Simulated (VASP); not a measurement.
# Mg4SnGe (an interface model) in VASP: single point with PBEsol

Aim: the single point of Mg4SnGe (an interface model) with PBEsol.

Everything below comes from runs of VASP 6.6.1. Logs are shortened: lines on timing, memory, paths and dates and some standing lists are left out, and cuts for length are marked.

## 1. The cell of the first run

The cell holds layers of an interface, 18 atoms: a = 4.770 Å, b = 4.770 Å, c = 22.483 Å, α = 90.00°, β = 90.00°, γ = 120.00°.

## 2. Single point, PBEsol

Contents of INCAR:

```
SYSTEM = Mg4SnGe
PREC = Accurate ; ENCUT = 520
EDIFF = 1E-6 ; ISMEAR = 0
SIGMA = 0.03 ; LREAL = .FALSE.
LASPH = .TRUE. ; NELM = 120
ALGO = Normal ; ISIF = 2
LWAVE = .FALSE. ; LCHARG = .FALSE.
GGA = PS ; NBANDS = 69
GGA_COMPAT = .FALSE.
```

Contents of KPOINTS:

```
regular mesh
0
G
  6 6 2
  0 0 0
```

Contents of POSCAR:

```
Mg4SnGe
1.0
    4.7696909417      0.0000000000      0.0000000000
   -2.3848454709      4.1306735237      0.0000000000
    0.0000000000      0.0000000000     22.4830930957
Mg Ge Sn
12 3 3
Direct
    0.0000000000      0.0000000000      0.0029277735
    0.3333333333      0.6666666667      0.0786860613
    0.6666666667      0.3333333333      0.1609934489
    0.0000000000      0.0000000000      0.2375106525
    0.3333333333      0.6666666667      0.3198180401
    0.6666666667      0.3333333333      0.3955763279
    0.0000000000      0.0000000000      0.4803023019
    0.3333333333      0.6666666667      0.5685759219
    0.6666666667      0.3333333333      0.6552935363
    0.0000000000      0.0000000000      0.7432105651
    0.3333333333      0.6666666667      0.8299281795
    0.6666666667      0.3333333333      0.9182017995
    0.6666666667      0.3333333333      0.0395005295
    0.3333333333      0.6666666667      0.1992520507
    0.0000000000      0.0000000000      0.3590035719
    0.6666666667      0.3333333333      0.5256080822
    0.3333333333      0.6666666667      0.6992520507
    0.0000000000      0.0000000000      0.8728960192
```

Potentials or basis: VASP PAW PBE potentials, release 64 (Mg, Ge_d, Sn_d).

The run is started by

```sh
cat potpaw_PBE.64/Mg/POTCAR potpaw_PBE.64/Ge_d/POTCAR potpaw_PBE.64/Sn_d/POTCAR > POTCAR
mpirun -np 1 vasp_std > vasp.out
```

OUTCAR:

```text
SYSTEM = Mg4SnGe
   PREC = Accurate
   ENCUT = 520
   EDIFF = 1E-6
   ISMEAR = 0
   LREAL = .FALSE.
   LASPH = .TRUE.
   NELM = 120
   ISIF = 2
   GGA = PS

 ion  position               nearest neighbor table
   1  0.000  0.000  0.003-  13 2.87  13 2.87  13 2.87  18 2.92   2 3.24   2 3.24   2 3.24  12 3.35
                            12 3.35  12 3.35
   2  0.333  0.667  0.079-  14 2.71  13 2.89  13 2.89  13 2.89   1 3.24   1 3.24   1 3.24   3 3.32
                             3 3.32   3 3.32
   3  0.667  0.333  0.161-  13 2.73  14 2.88  14 2.88  14 2.88   4 3.25   4 3.25   4 3.25   2 3.32
                             2 3.32   2 3.32
   4  0.000  0.000  0.238-  15 2.73  14 2.88  14 2.88  14 2.88   3 3.25   3 3.25   3 3.25   5 3.32
                             5 3.32   5 3.32
   5  0.333  0.667  0.320-  14 2.71  15 2.89  15 2.89  15 2.89   6 3.24   6 3.24   6 3.24   4 3.32
                             4 3.32   4 3.32
   6  0.667  0.333  0.396-  15 2.87  15 2.87  15 2.87  16 2.92   5 3.24   5 3.24   5 3.24   7 3.35
                             7 3.35   7 3.35
   7  0.000  0.000  0.480-  15 2.73  16 2.94  16 2.94  16 2.94   6 3.35   6 3.35   6 3.35   8 3.39
                             8 3.39   8 3.39
   8  0.333  0.667  0.569-  16 2.92  16 2.92  16 2.92  17 2.94   9 3.37   9 3.37   9 3.37   7 3.39
                             7 3.39   7 3.39
   9  0.667  0.333  0.655-  16 2.92  17 2.93  17 2.93  17 2.93   8 3.37   8 3.37   8 3.37  10 3.39
[... 15 lines left out ...]
  17  0.333  0.667  0.699-   9 2.93   9 2.93  10 2.93  10 2.93  10 2.93   9 2.93   8 2.94  11 2.94

  18  0.000  0.000  0.873-  10 2.92  11 2.92  11 2.92  11 2.92   1 2.92  12 2.94  12 2.94  12 2.94

  LATTYP: Found a hexagonal cell.
 ALAT       =     4.7696909417
 C/A-ratio  =     4.7137421209

  Lattice vectors:

 A1 = (   4.7696909417,   0.0000000000,   0.0000000000)
 A2 = (  -2.3848454709,   4.1306735237,   0.0000000000)
 A3 = (   0.0000000000,   0.0000000000,  22.4830930957)

Analysis of symmetry for initial positions (statically):
=====================================================================
 Subroutine PRICEL returns:
 Original cell was already a primitive cell.

 Routine SETGRP: Setting up the symmetry group for a
 hexagonal supercell.

 Subroutine GETGRP returns: Found 12 space group operations
 (whereof  6 operations were pure point group operations)
 out of a pool of 24 trial point group operations.

The static configuration has the point symmetry C_3v.
 The point group associated with its full space group is D_3d.

Analysis of symmetry for dynamics (positions and initial velocities):
=====================================================================
 Subroutine PRICEL returns:
 Original cell was already a primitive cell.

 Routine SETGRP: Setting up the symmetry group for a
 hexagonal supercell.

 Subroutine GETGRP returns: Found 12 space group operations
 (whereof  6 operations were pure point group operations)
 out of a pool of 24 trial point group operations.

The dynamic configuration has the point symmetry C_3v.
 The point group associated with its full space group is D_3d.

 Subroutine INISYM returns: Found 12 space group operations
 (whereof  6 operations are pure point group operations),
 and found     1 'primitive' translations

----------------------------------------------------------------------------------------

                                     Primitive cell

  volume of cell :     442.9627

  direct lattice vectors                    reciprocal lattice vectors
     4.769690942  0.000000000  0.000000000     0.209657190  0.121045635  0.000000000
    -2.384845471  4.130673524  0.000000000     0.000000000  0.242091270  0.000000000
     0.000000000  0.000000000 22.483093096     0.000000000  0.000000000  0.044477866

  length of vectors
     4.769690942  4.769690942 22.483093096     0.242091270  0.242091270  0.044477866

  position of ions in fractional coordinates (direct lattice)
     0.000000000  0.000000000  0.002927773
     0.333333333  0.666666667  0.078686061
     0.666666667  0.333333333  0.160993449
     0.000000000  0.000000000  0.237510652
     0.333333333  0.666666667  0.319818040
     0.666666667  0.333333333  0.395576328
[... 10 lines left out ...]
     0.333333333  0.666666667  0.699252051
     0.000000000  0.000000000  0.872896019

  ion indices of the primitive-cell ions
   primitive index   ion index
                 1           1
                 2           2
                 3           3
                 4           4
                 5           5
                 6           6
[... 10 lines left out ...]
                17          17
                18          18

----------------------------------------------------------------------------------------

 KPOINTS: regular mesh

Automatic generation of k-mesh.
 Grid dimensions read from file:
 generate k-points for:    6    6    2

 Generating k-lattice:

  Cartesian coordinates                     Fractional coordinates (reciprocal lattice)
     0.034942865  0.020174273  0.000000000     0.166666667  0.000000000  0.000000000
     0.000000000  0.040348545  0.000000000     0.000000000  0.166666667  0.000000000
     0.000000000  0.000000000  0.022238933     0.000000000  0.000000000  0.500000000

  Length of vectors
     0.040348545  0.040348545  0.022238933

  Shift w.r.t. Gamma in fractional coordinates (k-lattice)
     0.000000000  0.000000000  0.000000000

 Subroutine IBZKPT returns following result:
 ===========================================

 Found     14 irreducible k-points:

 Following reciprocal coordinates:
            Coordinates               Weight
  0.000000  0.000000  0.000000      1.000000
  0.166667  0.000000  0.000000      6.000000
  0.333333  0.000000  0.000000      6.000000
  0.500000 -0.000000  0.000000      3.000000
  0.166667  0.166667  0.000000      6.000000
  0.333333  0.166667  0.000000     12.000000
  0.333333  0.333333  0.000000      2.000000
  0.000000  0.000000  0.500000      1.000000
  0.166667  0.000000  0.500000      6.000000
  0.333333  0.000000  0.500000      6.000000
  0.500000 -0.000000  0.500000      3.000000
  0.166667  0.166667  0.500000      6.000000
  0.333333  0.166667  0.500000     12.000000
  0.333333  0.333333  0.500000      2.000000
   k-points           NKPTS =     14   k-points in BZ     NKDIM =     14   number of bands    NBANDS=     69
   number of dos      NEDOS =    301   number of ions     NIONS =     18
   total plane-waves  NPLWV = 217728
   dimension x,y,z NGX =    36 NGY =   36 NGZ =  168
   dimension x,y,z NGXF=    72 NGYF=   72 NGZF=  336
   ions per type =              12   3   3
   NGX,Y,Z   is equivalent  to a cutoff of  12.55, 12.55, 12.42 a.u.
   NGXF,Y,Z  is equivalent  to a cutoff of  25.10, 25.10, 24.84 a.u.
 SYSTEM =  Mg4SnGe
   PREC   = accura    normal or accurate (medium, high low for compatibility)
   ISTART =      0    job   : 0-new  1-cont  2-samecut
   ICHARG =      2    charge: 1-file 2-atom 10-const
   ISPIN  =      1    spin polarized calculation?
   LNONCOLLINEAR =      F non collinear calculations
   LSORBIT =      F    spin-orbit coupling
   LASPH  =      T    aspherical Exc in radial PAW
   ENCUT  =  520.0 eV  38.22 Ry    6.18 a.u.   8.87  8.87 41.80*2*pi/ulx,y,z
   NELM   =    120;   NELMIN=  2; NELMDL= -5     # of ELM steps
   EDIFF  = 0.1E-05   stopping-criterion for ELM
   LREAL  =      F    real-space projection
   EDIFFG = 0.1E-04   stopping-criterion for IOM
   NSW    =      0    number of steps for IOM
   IBRION =     -1    ionic relax: 0-MD 1-quasi-New 2-CG
   NFREE  =      0    steps in history (QN), initial steepest desc. (CG)
   ISIF   =      2    stress and relaxation
   ISYM   =      2    0-nonsym 1-usesym 2-fastsym
   POTIM  = 0.5000    time-step for ionic-motion
   TEBEG  =    0.0;   TEEND  =   0.0 temperature during run
   PSTRESS=    0.0 pullay stress
   NELECT =     108.0000    total number of electrons
   NUPDOWN=      -1.0000    fix difference up-down
   EMIN   =  10.00;   EMAX   =-10.00  energy-range for DOS
   EFERMI =   0.00;   METHOD = LEGACY
   ISMEAR =     0;   SIGMA  =   0.03  broadening in eV -4-tet -1-fermi 0-gaus
   EFERMI_NEDOS =   21; number of points for ismear=-14 and -15
   IALGO  =     38    algorithm
   IMIX   =      4    mixing-type and parameters
     AMIX     =   0.40;   BMIX     =  1.00
     AMIX_MAG =   1.60;   BMIX_MAG =  1.00
  volume/ion in A,a.u.               =      24.61       166.07
  Fermi-wavevector in a.u.,A,eV,Ry     =   1.022729  1.932677 14.231335  1.045974
  Thomas-Fermi vector in A             =   2.156424
   LORBIT       =      0    0 simple, 1 ext, 2 COOP (PROOUT), +10 PAW based schemes
   GGA     = PS    functional components
   LHFCALC =     F    Hartree Fock is set to
   AEXX    =    0.0000 exact exchange contribution
   IVDW    =     0    specifies the selected vdW correction
   LEPSILON=     F    determine dielectric tensor
   LRPA    =     F    only Hartree local field effects (RPA)
 non-spin polarized calculation
 Gauss-broadening in eV      SIGMA  =   0.03
  energy-cutoff  :      520.00
  volume of cell :      442.96
 maximum number of plane-waves:     11973
 NGX is ok and might be reduce to    36
   NGX = 17   NGY = 17   NGZ = 83

 number of electron     108.0000035 magnetization

 Free energy of the ion-electron system (eV)
  ---------------------------------------------------
  ext. energy  EPLUGINS =         0.00000000
  ---------------------------------------------------
  free energy    TOTEN  =       -52.21187706 eV

  energy without entropy =      -52.21106362  energy(sigma->0) =      -52.21147034

 E-fermi :   3.5199     XC(G=0):  -8.8793

 val. band max:        3.5065695858   @ k =   0.5000  -0.0000   0.5000
 cond. band min:       3.6235114374   @ k =   0.0000   0.0000   0.5000
 fundamental gap:      0.1169418515
 Fermi energy:         3.5199390539

 k-point     1 :       0.0000    0.0000    0.0000
  band No.  band energies     occupation
      1     -20.2422      2.00000
      2     -20.2422      2.00000
      3     -20.2421      2.00000
      4     -20.2421      2.00000
      5     -20.2331      2.00000
      6     -20.2330      2.00000
[... 955 lines left out ...]
     65       7.4255      0.00000
     66       7.4257      0.00000
 [bands above 66 left out]

------------------------ aborting loop because EDIFF is reached ----------------------------------------

  FORCE on cell =-STRESS in cart. coord.  units (eV):
  Direction    XX          YY          ZZ          XY          YZ          ZX
  --------------------------------------------------------------------------------------
  -------------------------------------------------------------------------------------
  Total       -7.6869825     -7.6869825     -1.3651298      0.0000000      0.0000000      0.0000000
  in kB      -27.8034895    -27.8034895     -4.9376167      0.0000000      0.0000000      0.0000000
  external PRESSURE =     -20.1815319 kB  Pullay stress =       0.0000000 kB

 VOLUME and BASIS-vectors are now :
 -----------------------------------------------------------------------------
  energy-cutoff  :      520.00
  volume of cell :      442.96
      direct lattice vectors                 reciprocal lattice vectors
     4.769690942  0.000000000  0.000000000     0.209657190  0.121045635  0.000000000
    -2.384845471  4.130673524  0.000000000     0.000000000  0.242091270  0.000000000
     0.000000000  0.000000000 22.483093096     0.000000000  0.000000000  0.044477866

 POSITION                                       TOTAL-FORCE (eV/Angst)
 -----------------------------------------------------------------------------------
      0.00000      0.00000      0.06583        -0.000000     -0.000000     -0.000760
     -0.00000      2.75378      1.76911        -0.000000      0.000000      0.000752
      2.38485      1.37689      3.61963        -0.000000      0.000000      0.000286
      0.00000      0.00000      5.33997         0.000000      0.000000     -0.000286
     -0.00000      2.75378      7.19050        -0.000000      0.000000     -0.000752
      2.38485      1.37689      8.89378        -0.000000      0.000000      0.000760
[... 10 lines left out ...]
     -0.00000      2.75378     15.72135         0.000000      0.000000      0.000000
      0.00000      0.00000     19.62540        -0.000000      0.000000     -0.007880
 -----------------------------------------------------------------------------------
    total drift:                                0.000000      0.000000      0.000021

  FREE ENERGIE OF THE ION-ELECTRON SYSTEM (eV)
  ---------------------------------------------------
  free  energy   TOTEN  =       -52.2118770642 eV

  energy  without entropy=      -52.2110636248  energy(sigma->0) =      -52.21147034
```

Run time: 13 min. Hardware: 1 thread of Intel Xeon 8481C, shared host; peak memory 0.73 GiB.

Results:

- Free energy: -52.2119 eV
- Pressure: -2.0 GPa
- Largest force: 0.009 eV/Å
- Band gap on the k mesh: zero (bands 54 and 55 overlap by 0.20 eV)

Forces in eV/Å, atoms in the order of the input:
```
Mg   0.000  0.000 -0.001
Mg   0.000  0.000  0.001
Mg   0.000  0.000  0.000
Mg   0.000  0.000  0.000
Mg   0.000  0.000 -0.001
Mg   0.000  0.000  0.001
Mg   0.000  0.000 -0.008
Mg   0.000  0.000  0.002
Mg   0.000  0.000 -0.002
Mg   0.000  0.000  0.002
Mg   0.000  0.000 -0.002
Mg   0.000  0.000  0.008
Ge   0.000  0.000  0.009
Ge   0.000  0.000  0.000
Ge   0.000  0.000 -0.009
Sn   0.000  0.000  0.008
Sn   0.000  0.000  0.000
Sn   0.000  0.000 -0.008
```

Levels at points of the mesh, in eV from the Fermi level:
```
           k point  band 52  band 53  band 54  band 55  band 56  band 57
(0.00, 0.00, 0.00)     0.13     0.13     0.17     0.21     0.54     0.57
(0.50, 0.00, 0.00)    -1.13    -0.65    -0.60    -0.03     0.30     0.35
(0.00, 0.00, 0.50)    -0.10     0.10     0.10     0.25     0.53     0.82
(0.50, 0.00, 0.50)    -1.12    -0.86    -0.76    -0.01     0.23     0.66
```

Caveat: the PAW data sets were made with another functional, which shifts forces and pressure a little; spin-orbit coupling is left out, which moves the levels of the heavy elements.

The gap in the log of VASP goes by the Fermi energy; the results here count the filled bands.